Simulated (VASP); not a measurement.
# AlN (P6_3mc) in VASP: single point with LDA

Aim: the single point of AlN with LDA.

All numbers are computed with VASP 6.6.1; they aren't measurements. Logs are shortened: lines on timing, memory, paths and dates and some standing lists are left out, and cuts for length are marked.

### Step 1. The cell of the first run

It takes space group P6_3mc (No. 186, hexagonal). Conventional cell: a = 3.118 Å, b = 3.118 Å, c = 5.051 Å, α = 90.00°, β = 90.00°, γ = 120.00°. Within 2.5 Å of Al (site symmetry 3m) lie 4 N at 1.90 to 1.91 Å. Within 2.5 Å of N (site symmetry 3m) lie 4 Al at 1.90 to 1.91 Å.

### Step 2. Single point, LDA

INCAR

```
PREC = Accurate
ENCUT = 600
EDIFF = 1E-6
ISMEAR = 0
SIGMA = 0.1
LREAL = False
LASPH = True
NELM = 120
ALGO = Normal
ISIF = 2
LWAVE = False
LCHARG = True
GGA = CA
LELF = True
LVHAR = True
NBANDS = 16
GGA_COMPAT = False
```

KPOINTS

```
Automatic mesh
0
Gamma
  6 6 4
```

POSCAR

```
AlN
1.0
    3.1179847954      0.0000000000      0.0000000000
   -1.5589923977      2.7002540414      0.0000000000
    0.0000000000      0.0000000000      5.0511353685
Al N
2 2
Direct
    0.3333333333      0.6666666667      0.0000000000
    0.6666666667      0.3333333333      0.5000000000
    0.3333333333      0.6666666667      0.3780000000
    0.6666666667      0.3333333333      0.8780000000
```

Potentials or basis: VASP PAW LDA potentials, release 64 (Al, N).

Command:

```bash
$ cat potpaw_LDA.64/Al/POTCAR potpaw_LDA.64/N/POTCAR > POTCAR
$ mpirun -np 1 vasp_std > vasp.out
```

OUTCAR:

```text
PREC = Accurate
   ENCUT = 600
   EDIFF = 1E-6
   ISMEAR = 0
   LREAL = False
   LASPH = True
   NELM = 120
   ISIF = 2
   GGA = CA

 ion  position               nearest neighbor table
   1  0.333  0.667  0.000-   4 1.90   4 1.90   4 1.90   3 1.91   2 3.10   2 3.10   2 3.10   2 3.10
                             2 3.10   2 3.10
   2  0.667  0.333  0.500-   3 1.90   3 1.90   3 1.90   4 1.91   1 3.10   1 3.10   1 3.10   1 3.10
                             1 3.10   1 3.10
   3  0.333  0.667  0.378-   2 1.90   2 1.90   2 1.90   1 1.91
   4  0.667  0.333  0.878-   1 1.90   1 1.90   1 1.90   2 1.91

  LATTYP: Found a hexagonal cell.
 ALAT       =     3.1179847954
 C/A-ratio  =     1.6200000000

  Lattice vectors:

 A1 = (   3.1179847954,   0.0000000000,   0.0000000000)
 A2 = (  -1.5589923977,   2.7002540414,   0.0000000000)
 A3 = (   0.0000000000,   0.0000000000,   5.0511353685)

Analysis of symmetry for initial positions (statically):
=====================================================================
 Subroutine PRICEL returns:
 Original cell was already a primitive cell.

 Routine SETGRP: Setting up the symmetry group for a
 hexagonal supercell.

 Subroutine GETGRP returns: Found 12 space group operations
 (whereof  6 operations were pure point group operations)
 out of a pool of 24 trial point group operations.

The static configuration has the point symmetry C_3v.
 The point group associated with its full space group is C_6v.

Analysis of symmetry for dynamics (positions and initial velocities):
=====================================================================
 Subroutine PRICEL returns:
 Original cell was already a primitive cell.

 Routine SETGRP: Setting up the symmetry group for a
 hexagonal supercell.

 Subroutine GETGRP returns: Found 12 space group operations
 (whereof  6 operations were pure point group operations)
 out of a pool of 24 trial point group operations.

The dynamic configuration has the point symmetry C_3v.
 The point group associated with its full space group is C_6v.

 Subroutine INISYM returns: Found 12 space group operations
 (whereof  6 operations are pure point group operations),
 and found     1 'primitive' translations

----------------------------------------------------------------------------------------

                                     Primitive cell

  volume of cell :      42.5273

  direct lattice vectors                    reciprocal lattice vectors
     3.117984795  0.000000000  0.000000000     0.320719973  0.185167763  0.000000000
    -1.558992398  2.700254041  0.000000000     0.000000000  0.370335526  0.000000000
     0.000000000  0.000000000  5.051135368     0.000000000  0.000000000  0.197975292

  length of vectors
     3.117984795  3.117984795  5.051135368     0.370335526  0.370335526  0.197975292

  position of ions in fractional coordinates (direct lattice)
     0.333333333  0.666666667  0.000000000
     0.666666667  0.333333333  0.500000000
     0.333333333  0.666666667  0.378000000
     0.666666667  0.333333333  0.878000000

  ion indices of the primitive-cell ions
   primitive index   ion index
                 1           1
                 2           2
                 3           3
                 4           4

----------------------------------------------------------------------------------------

 KPOINTS: Automatic mesh

Automatic generation of k-mesh.
 Grid dimensions read from file:
 generate k-points for:    6    6    4

 Generating k-lattice:

  Cartesian coordinates                     Fractional coordinates (reciprocal lattice)
     0.053453329  0.030861294  0.000000000     0.166666667 -0.000000000  0.000000000
     0.000000000  0.061722588  0.000000000     0.000000000  0.166666667  0.000000000
     0.000000000  0.000000000  0.049493823     0.000000000  0.000000000  0.250000000

  Length of vectors
     0.061722588  0.061722588  0.049493823

  Shift w.r.t. Gamma in fractional coordinates (k-lattice)
     0.000000000  0.000000000  0.000000000

 Subroutine IBZKPT returns following result:
 ===========================================

 Found     21 irreducible k-points:

 Following reciprocal coordinates:
            Coordinates               Weight
  0.000000  0.000000  0.000000      1.000000
  0.166667  0.000000  0.000000      6.000000
  0.333333 -0.000000  0.000000      6.000000
  0.500000  0.000000  0.000000      3.000000
  0.166667  0.166667  0.000000      6.000000
  0.333333  0.166667  0.000000     12.000000
[... 13 lines left out ...]
  0.333333  0.166667  0.500000     12.000000
  0.333333  0.333333  0.500000      2.000000
   k-points           NKPTS =     21   k-points in BZ     NKDIM =     21   number of bands    NBANDS=     16
   number of dos      NEDOS =    301   number of ions     NIONS =      4
   total plane-waves  NPLWV =  31360
   dimension x,y,z NGX =    28 NGY =   28 NGZ =   40
   dimension x,y,z NGXF=    56 NGYF=   56 NGZF=   80
   ions per type =               2   2
   NGX,Y,Z   is equivalent  to a cutoff of  14.93, 14.93, 13.17 a.u.
   NGXF,Y,Z  is equivalent  to a cutoff of  29.86, 29.86, 26.33 a.u.
 SYSTEM =  unknown system
   PREC   = accura    normal or accurate (medium, high low for compatibility)
   ISTART =      0    job   : 0-new  1-cont  2-samecut
   ICHARG =      2    charge: 1-file 2-atom 10-const
   ISPIN  =      1    spin polarized calculation?
   LNONCOLLINEAR =      F non collinear calculations
   LSORBIT =      F    spin-orbit coupling
   LASPH  =      T    aspherical Exc in radial PAW
   ENCUT  =  600.0 eV  44.10 Ry    6.64 a.u.   6.23  6.23 10.09*2*pi/ulx,y,z
   NELM   =    120;   NELMIN=  2; NELMDL= -5     # of ELM steps
   EDIFF  = 0.1E-05   stopping-criterion for ELM
   LREAL  =      F    real-space projection
   EDIFFG = 0.1E-04   stopping-criterion for IOM
   NSW    =      0    number of steps for IOM
   IBRION =     -1    ionic relax: 0-MD 1-quasi-New 2-CG
   NFREE  =      0    steps in history (QN), initial steepest desc. (CG)
   ISIF   =      2    stress and relaxation
   ISYM   =      2    0-nonsym 1-usesym 2-fastsym
   POTIM  = 0.5000    time-step for ionic-motion
   TEBEG  =    0.0;   TEEND  =   0.0 temperature during run
   PSTRESS=    0.0 pullay stress
   NELECT =      16.0000    total number of electrons
   NUPDOWN=      -1.0000    fix difference up-down
   EMIN   =  10.00;   EMAX   =-10.00  energy-range for DOS
   EFERMI =   0.00;   METHOD = LEGACY
   ISMEAR =     0;   SIGMA  =   0.10  broadening in eV -4-tet -1-fermi 0-gaus
   EFERMI_NEDOS =   21; number of points for ismear=-14 and -15
   IALGO  =     38    algorithm
   IMIX   =      4    mixing-type and parameters
     AMIX     =   0.40;   BMIX     =  1.00
     AMIX_MAG =   1.60;   BMIX_MAG =  1.00
  volume/ion in A,a.u.               =      10.63        71.75
  Fermi-wavevector in a.u.,A,eV,Ry     =   1.181841  2.233355 19.003903  1.396747
  Thomas-Fermi vector in A             =   2.318106
   LORBIT       =      0    0 simple, 1 ext, 2 COOP (PROOUT), +10 PAW based schemes
   GGA     = CA    functional components
   LHFCALC =     F    Hartree Fock is set to
   AEXX    =    0.0000 exact exchange contribution
   IVDW    =     0    specifies the selected vdW correction
   LEPSILON=     F    determine dielectric tensor
   LRPA    =     F    only Hartree local field effects (RPA)
 non-spin polarized calculation
 Gauss-broadening in eV      SIGMA  =   0.10
  energy-cutoff  :      600.00
  volume of cell :       42.53
 maximum number of plane-waves:      1448
 NGX is ok and might be reduce to    28

 number of electron      16.0000000 magnetization

 Free energy of the ion-electron system (eV)
  ---------------------------------------------------
  ext. energy  EPLUGINS =         0.00000000
  ---------------------------------------------------
  free energy    TOTEN  =       -32.80170856 eV

  energy without entropy =      -32.80170856  energy(sigma->0) =      -32.80170856

 E-fermi :   6.0929     XC(G=0): -11.1676

 val. band max:        5.6214237358   @ k =   0.0000   0.0000   0.0000
 cond. band min:       9.7728629796   @ k =   0.0000   0.0000   0.0000
 fundamental gap:      4.1514392438
 Fermi energy:         6.0928984043

 k-point     1 :       0.0000    0.0000    0.0000
  band No.  band energies     occupation
      1      -9.2020      2.00000
      2      -7.0841      2.00000
      3      -0.3035      2.00000
      4       4.9285      2.00000
      5       4.9285      2.00000
      6       5.5477      2.00000
[... 8 lines left out ...]
     15      18.5518      0.00000
     16      18.5518      0.00000

 k-point     2 :       0.1667    0.0000    0.0000
  band No.  band energies     occupation
      1      -8.8515      2.00000
      2      -6.8868      2.00000
      3       0.1129      2.00000
      4       3.4913      2.00000
      5       4.2472      2.00000
      6       4.5356      2.00000
[... 8 lines left out ...]
     15      17.8359      0.00000
     16      18.2636      0.00000

 k-point     3 :       0.3333   -0.0000    0.0000
  band No.  band energies     occupation
      1      -7.9437      2.00000
      2      -6.5270      2.00000
      3       1.2073      2.00000
      4       1.3048      2.00000
      5       2.3993      2.00000
      6       3.9442      2.00000
[... 8 lines left out ...]
     15      17.4397      0.00000
     16      19.8003      0.00000

 k-point     4 :       0.5000    0.0000    0.0000
  band No.  band energies     occupation
      1      -7.2041      2.00000
      2      -6.5176      2.00000
      3       0.2861      2.00000
      4       1.5332      2.00000
      5       2.3590      2.00000
      6       3.6978      2.00000
[... 8 lines left out ...]
     15      18.2609      0.00000
     16      20.3136      0.00000
[... 267 lines left out ...]
 k-point    19 :       0.1667    0.1667    0.5000
  band No.  band energies     occupation
      1      -7.5028      2.00000
      2      -7.5028      2.00000
      3       1.5422      2.00000
      4       1.5422      2.00000
      5       3.8930      2.00000
      6       3.8930      2.00000
[... 8 lines left out ...]
     15      18.3428      0.00000
     16      18.3428      0.00000

 k-point    20 :       0.3333    0.1667    0.5000
  band No.  band energies     occupation
      1      -6.8580      2.00000
      2      -6.8580      2.00000
      3       0.5927      2.00000
      4       0.5927      2.00000
      5       3.1210      2.00000
      6       3.1210      2.00000
[... 8 lines left out ...]
     15      18.8501      0.00000
     16      18.8501      0.00000

 k-point    21 :       0.3333    0.3333    0.5000
  band No.  band energies     occupation
      1      -6.6236      2.00000
      2      -6.6236      2.00000
      3       0.9100      2.00000
      4       0.9100      2.00000
      5       1.8816      2.00000
      6       1.8816      2.00000
[... 8 lines left out ...]
     15      19.2841      0.00000
     16      19.2841      0.00000

------------------------ aborting loop because EDIFF is reached ----------------------------------------

  FORCE on cell =-STRESS in cart. coord.  units (eV):
  Direction    XX          YY          ZZ          XY          YZ          ZX
  --------------------------------------------------------------------------------------
  -------------------------------------------------------------------------------------
  Total       -1.7893921     -1.7893921     -2.2789721      0.0000000      0.0000000      0.0000000
  in kB      -67.4137493    -67.4137493    -85.8582370      0.0000000      0.0000000      0.0000000
  external PRESSURE =     -73.5619119 kB  Pullay stress =       0.0000000 kB

 VOLUME and BASIS-vectors are now :
 -----------------------------------------------------------------------------
  energy-cutoff  :      600.00
  volume of cell :       42.53
      direct lattice vectors                 reciprocal lattice vectors
     3.117984795  0.000000000  0.000000000     0.320719973  0.185167763  0.000000000
    -1.558992398  2.700254041  0.000000000     0.000000000  0.370335526  0.000000000
     0.000000000  0.000000000  5.051135368     0.000000000  0.000000000  0.197975292

 POSITION                                       TOTAL-FORCE (eV/Angst)
 -----------------------------------------------------------------------------------
     -0.00000      1.80017      0.00000         0.000000      0.000000     -0.103398
      1.55899      0.90008      2.52557        -0.000000     -0.000000     -0.103398
     -0.00000      1.80017      1.90933        -0.000000      0.000000      0.103398
      1.55899      0.90008      4.43490         0.000000     -0.000000      0.103398
 -----------------------------------------------------------------------------------
    total drift:                               -0.000000      0.000000      0.000843

  FREE ENERGIE OF THE ION-ELECTRON SYSTEM (eV)
  ---------------------------------------------------
  free  energy   TOTEN  =       -32.8017085631 eV

  energy  without entropy=      -32.8017085631  energy(sigma->0) =      -32.80170856
```

It took 18 s on 1 thread of Intel Xeon (Emerald Rapids), shared host; peak memory 0.15 GiB.

What came out:

| Property | Result |
| --- | --- |
| Free energy | -32.8017 eV |
| Pressure | -7.4 GPa |
| Largest force | 0.103 eV/Å |
| Band gap on the k mesh | 4.15 eV |

Forces on the atoms (eV/Å):
```
Al   0.000  0.000 -0.103
Al   0.000  0.000 -0.103
N    0.000  0.000  0.103
N    0.000  0.000  0.103
```

Stress tensor (GPa, compression positive):
```
-6.74  0.00  0.00
 0.00 -6.74  0.00
 0.00  0.00 -8.59
```

Caveat: the cell stands under tension.
